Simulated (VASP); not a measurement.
# BaTiO3 (P4/mmm) in VASP: a series of runs

Runs on BaTiO3. Level: PBE. Tasks: single point.

All numbers are computed with VASP 6.6.1; they aren't measurements. Logs are shortened: lines on timing, memory, paths and dates and some standing lists are left out, and cuts for length are marked.

**1. The cell of the first run**

Symmetry: P4/mmm, No. 123, tetragonal system. The conventional cell has a = 4.019 Å, b = 4.019 Å, c = 3.838 Å, α = 90.00°, β = 90.00°, γ = 90.00°. Within 4.1 Å of Ba (site symmetry 4/mmm) lie 12 O at 2.78 to 2.84 Å and 8 Ti at 3.43 Å and 6 Ba at 3.84 to 4.02 Å. Ti (site symmetry 4/mmm) has 6 O at 1.92 to 2.01 Å within 2.5 Å. O (site symmetry mmm) has 2 Ti at 2.01 Å and 4 Ba at 2.78 Å and 8 O at 2.78 to 2.84 Å within 2.9 Å. O (site symmetry 4/mmm) has 2 Ti at 1.92 Å within 2.5 Å.

**2. Single point, PBE (strain -0.0450 x Voigt [0, 0, 1, 0, 0, 0])**

INCAR

```
SYSTEM = BaTiO3
PREC = Accurate ; ENCUT = 1340
EDIFF = 1E-6 ; ISMEAR = 0
SIGMA = 0.05 ; LREAL = .FALSE.
LASPH = .TRUE. ; NELM = 120
ALGO = Normal ; ISIF = 2
LWAVE = .FALSE. ; LCHARG = .FALSE.
GGA = PE ; NBANDS = 28
GGA_COMPAT = .FALSE.
```

KPOINTS

```
Automatic mesh
0
G
  8 8 8
  0 0 0
```

POSCAR

```
BaTiO3
1.0
    4.0192501416      0.0000000000      0.0000000000
    0.0000000000      4.0192501416      0.0000000000
    0.0000000000      0.0000000000      3.8383838852
Ba Ti O
1 1 3
Direct
    0.5000000000      0.5000000000      0.5000000000
    0.0000000000      0.0000000000      0.0000000000
    0.5000000000      0.0000000000      0.0000000000
    0.0000000000      0.5000000000      0.0000000000
    0.0000000000      0.0000000000      0.5000000000
```

Potentials or basis: VASP PAW PBE potentials, release 64 (Ba_sv, Ti_sv, O_h).

Started as:

```sh
cat potpaw_PBE.64/Ba_sv/POTCAR potpaw_PBE.64/Ti_sv/POTCAR potpaw_PBE.64/O_h/POTCAR > POTCAR
mpirun -np 1 vasp_std > vasp.out
```

OUTCAR:

```text
SYSTEM = BaTiO3
   PREC = Accurate
   ENCUT = 1340
   EDIFF = 1E-6
   ISMEAR = 0
   LREAL = .FALSE.
   LASPH = .TRUE.
   NELM = 120
   ISIF = 2
   GGA = PE

 ion  position               nearest neighbor table
   1  0.500  0.500  0.500-   3 2.78   4 2.78   3 2.78   4 2.78   3 2.78   3 2.78   4 2.78   4 2.78
                             5 2.84   5 2.84   5 2.84   5 2.84   2 3.43   2 3.43   2 3.43   2 3.43
   2  0.000  0.000  0.000-   5 1.92   5 1.92   3 2.01   4 2.01   4 2.01   3 2.01   1 3.43   1 3.43
                             1 3.43   1 3.43   1 3.43   1 3.43   1 3.43   1 3.43
   3  0.500  0.000  0.000-   2 2.01   2 2.01   1 2.78   1 2.78   1 2.78   1 2.78
   4  0.000  0.500  0.000-   2 2.01   2 2.01   1 2.78   1 2.78   1 2.78   1 2.78
   5  0.000  0.000  0.500-   2 1.92   2 1.92   1 2.84   1 2.84   1 2.84   1 2.84

  LATTYP: Found a simple tetragonal cell.
 ALAT       =     4.0192501416
 C/A-ratio  =     0.9550000000

  Lattice vectors:

 A1 = (   4.0192501416,   0.0000000000,   0.0000000000)
 A2 = (   0.0000000000,   4.0192501416,   0.0000000000)
 A3 = (   0.0000000000,   0.0000000000,   3.8383838852)

Analysis of symmetry for initial positions (statically):
=====================================================================
 Subroutine PRICEL returns:
 Original cell was already a primitive cell.

 Routine SETGRP: Setting up the symmetry group for a
 simple tetragonal supercell.

 Subroutine GETGRP returns: Found 16 space group operations
 (whereof 16 operations were pure point group operations)
 out of a pool of 16 trial point group operations.

The static configuration has the point symmetry D_4h.

Analysis of symmetry for dynamics (positions and initial velocities):
=====================================================================
 Subroutine PRICEL returns:
 Original cell was already a primitive cell.

 Routine SETGRP: Setting up the symmetry group for a
 simple tetragonal supercell.

 Subroutine GETGRP returns: Found 16 space group operations
 (whereof 16 operations were pure point group operations)
 out of a pool of 16 trial point group operations.

The dynamic configuration has the point symmetry D_4h.

 Subroutine INISYM returns: Found 16 space group operations
 (whereof 16 operations are pure point group operations),
 and found     1 'primitive' translations

[... 93 lines left out ...]
   ICHARG =      2    charge: 1-file 2-atom 10-const
   ISPIN  =      1    spin polarized calculation?
   LNONCOLLINEAR =      F non collinear calculations
   LSORBIT =      F    spin-orbit coupling
   LASPH  =      T    aspherical Exc in radial PAW
   ENCUT  = 1340.0 eV  98.49 Ry    9.92 a.u.  12.00 12.00 11.46*2*pi/ulx,y,z
   NELM   =    120;   NELMIN=  2; NELMDL= -5     # of ELM steps
   EDIFF  = 0.1E-05   stopping-criterion for ELM
   LREAL  =      F    real-space projection
[... 7 lines left out ...]
   TEBEG  =    0.0;   TEEND  =   0.0 temperature during run
   PSTRESS=    0.0 pullay stress
   NELECT =      40.0000    total number of electrons
   NUPDOWN=      -1.0000    fix difference up-down
   EMIN   =  10.00;   EMAX   =-10.00  energy-range for DOS
   EFERMI =   0.00;   METHOD = LEGACY
   ISMEAR =     0;   SIGMA  =   0.05  broadening in eV -4-tet -1-fermi 0-gaus
   EFERMI_NEDOS =   21; number of points for ismear=-14 and -15
   IALGO  =     38    algorithm
   IMIX   =      4    mixing-type and parameters
     AMIX     =   0.40;   BMIX     =  1.00
     AMIX_MAG =   1.60;   BMIX_MAG =  1.00
  volume/ion in A,a.u.               =      12.40        83.69
  Fermi-wavevector in a.u.,A,eV,Ry     =   1.414540  2.673094 27.224229  2.000924
  Thomas-Fermi vector in A             =   2.536072
   LORBIT       =      0    0 simple, 1 ext, 2 COOP (PROOUT), +10 PAW based schemes
   GGA     = PE    functional components
   LHFCALC =     F    Hartree Fock is set to
   AEXX    =    0.0000 exact exchange contribution
   IVDW    =     0    specifies the selected vdW correction
   LEPSILON=     F    determine dielectric tensor
   LRPA    =     F    only Hartree local field effects (RPA)
 non-spin polarized calculation
 Gauss-broadening in eV      SIGMA  =   0.05
  energy-cutoff  :     1340.00
  volume of cell :       62.01
 maximum number of plane-waves:      6926
 NGX is ok and might be reduce to    48

 number of electron      39.9999999 magnetization

 Free energy of the ion-electron system (eV)
  ---------------------------------------------------
  ext. energy  EPLUGINS =         0.00000000
  ---------------------------------------------------
  free energy    TOTEN  =       -39.83525291 eV

  energy without entropy =      -39.83525291  energy(sigma->0) =      -39.83525291

 E-fermi :   4.7781     XC(G=0): -11.4404

 val. band max:        4.5133367037   @ k =   0.5000   0.5000   0.5000
 cond. band min:       6.2229915984   @ k =   0.0000   0.0000   0.0000
 fundamental gap:      1.7096548946
 Fermi energy:         4.7780894786

 k-point     1 :       0.0000    0.0000    0.0000
  band No.  band energies     occupation
      1     -52.0210      2.00000
      2     -28.2769      2.00000
      3     -28.2426      2.00000
      4     -28.2426      2.00000
      5     -20.2735      2.00000
      6     -12.5786      2.00000
[... 733 lines left out ...]
     27      12.5786      0.00000
     28      13.5478      0.00000

 [... further k-points ...]

------------------------ aborting loop because EDIFF is reached ----------------------------------------

  FORCE on cell =-STRESS in cart. coord.  units (eV):
  Direction    XX          YY          ZZ          XY          YZ          ZX
  --------------------------------------------------------------------------------------
  -------------------------------------------------------------------------------------
  Total        2.6912210      2.6912210      7.0004166      0.0000000     -0.0000000      0.0000000
  in kB       69.5378829     69.5378829    180.8822670      0.0000000     -0.0000000      0.0000000
  external PRESSURE =     106.6526776 kB  Pullay stress =       0.0000000 kB

 VOLUME and BASIS-vectors are now :
 -----------------------------------------------------------------------------
  energy-cutoff  :     1340.00
  volume of cell :       62.01
      direct lattice vectors                 reciprocal lattice vectors
     4.019250142  0.000000000  0.000000000     0.248802629  0.000000000  0.000000000
     0.000000000  4.019250142  0.000000000     0.000000000  0.248802629  0.000000000
     0.000000000  0.000000000  3.838383885     0.000000000  0.000000000  0.260526313

 POSITION                                       TOTAL-FORCE (eV/Angst)
 -----------------------------------------------------------------------------------
      2.00963      2.00963      1.91919         0.000000      0.000000      0.000000
      0.00000      0.00000      0.00000         0.000000      0.000000      0.000000
      2.00963      0.00000      0.00000         0.000000      0.000000      0.000000
      0.00000      2.00963      0.00000         0.000000      0.000000      0.000000
      0.00000      0.00000      1.91919         0.000000      0.000000      0.000000
 -----------------------------------------------------------------------------------
    total drift:                                0.000000      0.000000      0.000000

  FREE ENERGIE OF THE ION-ELECTRON SYSTEM (eV)
  ---------------------------------------------------
  free  energy   TOTEN  =       -39.8352529087 eV

  energy  without entropy=      -39.8352529087  energy(sigma->0) =      -39.83525291
```

OSZICAR:

```text
N       E                     dE             d eps       ncg     rms          rms(c)
DAV:   1     0.671546091892E+03    0.67155E+03   -0.35529E+04  4200   0.310E+03
DAV:   2     0.740335171612E+02   -0.59751E+03   -0.56973E+03  4372   0.632E+02
DAV:   3    -0.426594920754E+02   -0.11669E+03   -0.10939E+03  5808   0.214E+02
DAV:   4    -0.503686679634E+02   -0.77092E+01   -0.76770E+01  5440   0.542E+01
DAV:   5    -0.506437875574E+02   -0.27512E+00   -0.27487E+00  6340   0.995E+00    0.241E+01
DAV:   6    -0.398677787742E+02    0.10776E+02   -0.54409E+01  6088   0.675E+01    0.980E+00
DAV:   7    -0.399524587208E+02   -0.84680E-01   -0.94069E+00  5700   0.218E+01    0.699E+00
DAV:   8    -0.398167217950E+02    0.13574E+00   -0.74294E-01  5272   0.773E+00    0.334E+00
DAV:   9    -0.398551937037E+02   -0.38472E-01   -0.28249E-01  5908   0.442E+00    0.135E+00
DAV:  10    -0.398365616223E+02    0.18632E-01   -0.10546E-01  4856   0.351E+00    0.473E-01
DAV:  11    -0.398352909967E+02    0.12706E-02   -0.11950E-02  5604   0.668E-01    0.114E-01
DAV:  12    -0.398357176547E+02   -0.42666E-03   -0.30168E-03  6288   0.488E-01    0.183E-01
DAV:  13    -0.398352700513E+02    0.44760E-03   -0.96462E-04  5536   0.323E-01    0.440E-02
DAV:  14    -0.398352508984E+02    0.19153E-04   -0.14169E-04  6852   0.103E-01    0.889E-03
DAV:  15    -0.398352543303E+02   -0.34318E-05   -0.24660E-05  4848   0.513E-02    0.120E-02
DAV:  16    -0.398352527552E+02    0.15751E-05   -0.49531E-06  4684   0.253E-02    0.261E-03
DAV:  17    -0.398352529087E+02   -0.15351E-06   -0.44266E-07  2776   0.622E-03
   1 F= -.39835253E+02 E0= -.39835253E+02  d E =-.747313E-16
```

It took 7.9 min on 1 thread of AMD EPYC 9R14 (Zen 4), shared host; peak memory 0.67 GiB.

What came out:

- Free energy: -39.8353 eV
- Pressure: 10.7 GPa
- Band gap on the k mesh: 1.71 eV (least direct gap 1.83 eV)

Caveat: the cell differs from its parent crystal (strain -0.0450 x Voigt [0, 0, 1, 0, 0, 0]); the stress differs along the axes, from 7 to 18 GPa; spin-orbit coupling is left out, which moves the levels of the heavy elements. A k mesh can miss the band edges.

**3. Single point, PBE (strain -0.0150 x Voigt [0, 0, 1, 0, 0, 0])**

INCAR

```
  PREC = Accurate
  ENCUT = 1340
  EDIFF = 1E-6
  ISMEAR = 0
  SIGMA = 0.05
  LREAL = False
  LASPH = True
  NELM = 120
  ALGO = Normal
  ISIF = 2
  LWAVE = False
  LCHARG = False
  GGA = PE
  NBANDS = 28
  GGA_COMPAT = False
```

KPOINTS

```
regular mesh
0
Gamma
  8 8 8
```

POSCAR, as its differences from that of step 2:

```diff
@@ -4,3 +4,3 @@
     0.0000000000      4.0192501416      0.0000000000
-    0.0000000000      0.0000000000      3.8383838852
+    0.0000000000      0.0000000000      3.9589613895
 Ba Ti O
```

Potentials or basis: VASP PAW PBE potentials, release 64 (Ba_sv, Ti_sv, O_h).

Started as:

```sh
cat potpaw_PBE.64/Ba_sv/POTCAR potpaw_PBE.64/Ti_sv/POTCAR potpaw_PBE.64/O_h/POTCAR > POTCAR
mpirun -np 1 vasp_std > vasp.out
```

Wall time 5.1 min (1 thread of AMD EPYC 9R45 (Zen 5), shared host); peak memory 0.68 GiB.

The run converged. Its results:

```
Free energy            : -39.9837 eV
Pressure               : 4.3 GPa
Band gap on the k mesh : 1.72 eV (least direct gap 1.87 eV)
```

Stress tensor (GPa, compression positive):
```
3.26 0.00 0.00
0.00 3.26 0.00
0.00 0.00 6.30
```

Levels at points of the mesh, in eV from the valence-band top:
```csv
k point,band 18,band 19,band 20,band 21,band 22,band 23
"(0.00, 0.00, 0.00)",-0.16,-0.16,-0.14,1.72,1.75,1.75
"(0.50, 0.00, 0.00)",-1.79,-0.73,-0.71,1.91,3.44,3.45
"(0.50, 0.50, 0.00)",-0.97,-0.97,-0.13,3.46,3.46,3.86
"(0.00, 0.00, 0.50)",-1.93,-0.73,-0.73,1.90,3.58,3.58
"(0.50, 0.00, 0.50)",-0.84,-0.84,-0.09,3.45,3.58,3.94
"(0.50, 0.50, 0.50)",-0.03,0.00,0.00,4.12,4.19,4.19
```

Caveat: the cell differs from its parent crystal (strain -0.0150 x Voigt [0, 0, 1, 0, 0, 0]); the cell stands under pressure; spin-orbit coupling is left out, which moves the levels of the heavy elements.

**4. Single point, PBE (strain +0.0525 x Voigt [0, 0, 1, 0, 0, 0])**

INCAR

```
ALGO = Normal
EDIFF = 1E-6
ENCUT = 1340
GGA = PE
GGA_COMPAT = F
ISIF = 2
ISMEAR = 0
LASPH = T
LCHARG = F
LREAL = F
LWAVE = F
NBANDS = 28
NELM = 120
PREC = Accurate
SIGMA = 0.05
```

KPOINTS

```
k-points
0
Gamma
  8 8 8
```

POSCAR, as its differences from that of step 3:

```diff
@@ -4,3 +4,3 @@
     0.0000000000      4.0192501416      0.0000000000
-    0.0000000000      0.0000000000      3.9589613895
+    0.0000000000      0.0000000000      4.2302607740
 Ba Ti O
```

Started as:

```sh
cat potpaw_PBE.64/Ba_sv/POTCAR potpaw_PBE.64/Ti_sv/POTCAR potpaw_PBE.64/O_h/POTCAR > POTCAR
mpirun -np 1 vasp_std > vasp.out
```

Wall time 12 min (1 thread of Intel Xeon Platinum 8259CL at 2.50GHz (Skylake/Cascade Lake), shared host); peak memory 0.76 GiB.

It converged, with:

```yaml
Free_energy: -39.9098 eV
Pressure: -5.7 GPa
Band_gap_on_the_k_mesh: 1.54 eV (least direct gap 1.77 eV)
```

Stress tensor (GPa, compression positive):
```
 -3.36   0.00   0.00
  0.00  -3.36   0.00
  0.00   0.00 -10.28
```

Levels at points of the mesh, in eV from the valence-band top:
```tsv
k point	band 18	band 19	band 20	band 21	band 22	band 23
(0.00, 0.00, 0.00)	-0.29	-0.24	-0.24	1.54	1.54	1.62
(0.50, 0.00, 0.00)	-1.77	-0.82	-0.74	1.69	3.24	3.27
(0.50, 0.50, 0.00)	-0.70	-0.70	-0.06	3.25	3.25	3.69
(0.00, 0.00, 0.50)	-1.47	-0.74	-0.74	1.72	2.87	2.87
(0.50, 0.00, 0.50)	-1.11	-1.08	-0.22	2.88	3.27	3.46
(0.50, 0.50, 0.50)	-0.08	-0.08	0.00	3.67	3.67	3.88
```

Caveat: the cell differs from its parent crystal (strain +0.0525 x Voigt [0, 0, 1, 0, 0, 0]); the stress differs along the axes, from -10 to -3 GPa; spin-orbit coupling is left out, which moves the levels of the heavy elements.

**5. The runs side by side**

```csv
cell,gap on the mesh (eV),pressure (GPa)
"a = 4.019, b = 4.019, c = 3.838 Å, 5 atoms",1.71,10.7
"a = 4.019, b = 4.019, c = 3.959 Å, 5 atoms",1.72,4.3
"a = 4.019, b = 4.019, c = 4.230 Å, 5 atoms",1.54,-5.7
```

Alike in all rows: task single point; level PBE; potentials or basis VASP PAW PBE potentials, release 64 (Ba_sv, Ti_sv, O_h); no spin polarisation; k mesh 8 × 8 × 8; cutoff (eV) 1340; smearing gaussian 0.05 eV.

Caveats: spin-orbit coupling is left out, which moves the levels of the heavy elements; the stress differs along the axes, from 7 to 18 GPa (at least some runs); the cell stands under pressure (at least some runs); the stress differs along the axes, from -10 to -3 GPa (at least some runs).

Total energies depend on the potentials used, so only differences within one code and one set of settings carry meaning.
